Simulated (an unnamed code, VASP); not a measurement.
## MgCuC4N4 in VASP and in the unnamed code

```
CELL_PARAMETERS angstrom
5.95537 0.00000 0.00000
0.00000 5.95537 0.00000
0.00000 0.00000 5.95537
ATOMIC_POSITIONS crystal
Mg 0.00000 0.00000 0.00000
Cu 0.50000 0.50000 0.50000
C 0.19195 0.19195 0.19195
C 0.19195 0.80805 0.80805
C 0.80805 0.19195 0.80805
C 0.80805 0.80805 0.19195
N 0.30538 0.30538 0.30538
N 0.30538 0.69462 0.69462
N 0.69462 0.30538 0.69462
N 0.69462 0.69462 0.30538
```

Alike in both runs: task single point; functional PBE; k mesh 4 × 4 × 4; occupations gaussian, width 0.1 eV; collinear spin.

```csv
,VASP,unnamed code
version,VASP 6.6.1,unnamed code
potentials or method,"VASP PAW PBE potentials, release 64 (Mg, Cu, C, N)","scalar-relativistic, plane waves, PAW"
plane-wave cutoff (eV),520,420
valence electrons in the cell,49,65
```

The unnamed code gave:

- gap on the k mesh at the Fermi level (eV): none
- pressure (GPa): 2.8
- rms of the force components (eV/Å): 0.964
- net moment per atom (μB): 0.10
- size of the moment on the site where the two differ most (μB): 0.02

Problem. Estimate VASP's values.

Solution. gap on the k mesh at the Fermi level (eV): none; pressure (GPa): 3.2; rms of the force components (eV/Å): 0.854; net moment per atom (μB): 0.10; size of the moment on the site where the two differ most (μB): 0.04.

Site moments also hang on the region over which each program counts them. Atom by atom the forces differ by 0.189 eV/Å (rms over components). A gap of «none» marks a metal or a gap that the smearing closes. VASP's potentials hold 49 valence electrons a cell and the unnamed code's 65, so a difference there can come from the potentials and not from the codes.

Noted on VASP's run: the standard files for N, O and F lose accuracy on very short bonds.

How long it took:

|  | VASP | unnamed code |
| --- | --- | --- |
| wall time | not given | 17 s |
| run on | 1 core | 1 thread |
| processor | Intel Xeon Platinum 8275CL (Skylake/Cascade Lake) | Intel Xeon Platinum 8488C (Sapphire Rapids) |
| launch command | `mpirun -np 1 vasp_std > vasp.out` | `dft run input.yaml --threads 1 --pin off --max-ram 2560MiB --backend cpu --events-out ev --progress --plain --runs-dir out` |

Each time is that of a single run on a host shared with other jobs, which can slow it. A run may also have computed things that aren't shown. The unnamed code was a development build.
